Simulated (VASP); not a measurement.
Set up this calculation in VASP 6.6.1, as the native input.

```
Task                   : single point
Functional             : LDA
Potentials or basis    : VASP PAW LDA potentials, release 64 (Nb_sv, Sn_d)
Cutoff                 : 500 eV
k mesh                 : 4 × 4 × 4
Occupations            : gaussian, width 0.1 eV
Spin                   : no spin polarisation
Dipole correction      : no
Further INCAR settings : ALGO = Normal; EDIFF = 1e-06; NBANDS = 63
```

The structure of Nb3Sn lies in POSCAR:

```
Nb3Sn
1.0
    5.2821000000      0.0000000000      0.0000000000
    0.0000000000      5.2821000000      0.0000000000
    0.0000000000      0.0000000000      5.2821000000
Nb Sn
6 2
Direct
    0.2500000000      0.0000000000      0.5000000000
    0.5000000000      0.7500000000      0.0000000000
    0.7500000000      0.0000000000      0.5000000000
    0.5000000000      0.2500000000      0.0000000000
    0.0000000000      0.5000000000      0.7500000000
    0.0000000000      0.5000000000      0.2500000000
    0.0000000000      0.0000000000      0.0000000000
    0.5000000000      0.5000000000      0.5000000000
```

The input as run:

INCAR

```
SYSTEM = Nb3Sn
  ALGO = Normal
  EDIFF = 1E-6
  ENCUT = 500
  GGA_COMPAT = .FALSE.
  ISIF = 2
  ISMEAR = 0
  LASPH = .TRUE.
  LCHARG = .FALSE.
  LREAL = .FALSE.
  LWAVE = .FALSE.
  NBANDS = 63
  NELM = 120
  PREC = Accurate
  SIGMA = 0.1
```

KPOINTS

```
k-points
0
G
  4 4 4
  0 0 0
```

Potentials or basis: VASP PAW LDA potentials, release 64 (Nb_sv, Sn_d).

Command:

```bash
$ cat potpaw_LDA.64/Nb_sv/POTCAR potpaw_LDA.64/Sn_d/POTCAR > POTCAR
$ mpirun -np 1 vasp_std > vasp.out
```

It gave:

```yaml
Pressure: -6.4 GPa
Band_gap_on_the_k_mesh: zero (bands 53 and 54 overlap by 0.58 eV)
```

Caveat: the cell stands under tension; spin-orbit coupling is left out, which moves the levels of the heavy elements.

Run time: 120 s on 1 thread of Intel(R) Xeon(R) Processor (Emerald Rapids), with other jobs on the host, peak memory 0.23 GiB.
